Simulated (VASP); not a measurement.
Write the native input for VASP 6.6.1 that does the following.

```yaml
Task: relaxation of cell and atoms
Functional: LDA
Potentials_or_basis: VASP PAW LDA potentials, release 64 (Ca_sv)
Cutoff: 500 eV
k_mesh: 16 × 16 × 16
Occupations: fermi-dirac, width 0.05 eV
Spin: no spin polarisation
Target_pressure: 35 GPa
Dipole_correction: no
Further_INCAR_settings: ALGO = Normal; EDIFF = 1e-07; IBRION = 2; EDIFFG = -0.005; NSW = 32; ISIF = 3
```

The structure of Ca lies in POSCAR:

```
Ca
1.0
   -1.6868555305      1.6868555305      1.6868555305
    1.6868555305     -1.6868555305      1.6868555305
    1.6868555305      1.6868555305     -1.6868555305
Ca
1
Direct
    0.0000000000      0.0000000000      0.0000000000
```

This isn't the form of Ca at room conditions, which is fcc.

These files were run (other wordings do the same):

INCAR

```
SYSTEM = Ca
  ALGO = Normal
  EDIFF = 1E-7
  EDIFFG = -0.005
  ENCUT = 500
  GGA_COMPAT = .False.
  IBRION = 2
  ISIF = 3
  ISMEAR = -1
  LASPH = .True.
  LCHARG = .False.
  LREAL = .False.
  LWAVE = .False.
  NELM = 120
  NELMIN = 4
  NSW = 32
  PREC = Accurate
  PSTRESS = 350.0
  SIGMA = 0.05
```

KPOINTS

```
k-points
0
Gamma
  16 16 16
  0 0 0
```

Potentials or basis: VASP PAW LDA potentials, release 64 (Ca_sv).

The run is started by

```bash
$ cat potpaw_LDA.64/Ca_sv/POTCAR > POTCAR
$ mpirun -np 1 vasp_std > vasp.out
```

It gave:

```yaml
Relaxed_volume: 19.23 Å³/atom
Relaxed_cell: a = 2.923 Å, b = 2.923 Å, c = 2.923 Å, α = 109.47°, β = 109.47°, γ = 109.47°
Space_group_after_relaxing_to_0.1_Å: Im-3m (No. 229)
Energy_change_on_relaxing_the_run_minimises_the_enthalpy: -7.6 meV/atom
Ionic_steps: 3
Pressure_after_relaxing: 35.0 GPa
Band_gap_on_the_k_mesh: zero (bands 5 and 6 overlap by 2.46 eV)
```

Caveat: the cell is relaxed towards a set pressure, so the run minimises the enthalpy, not the energy.

Run time: 44 s on 1 thread of Intel Xeon 8481C, on a shared host, peak memory 0.15 GiB.
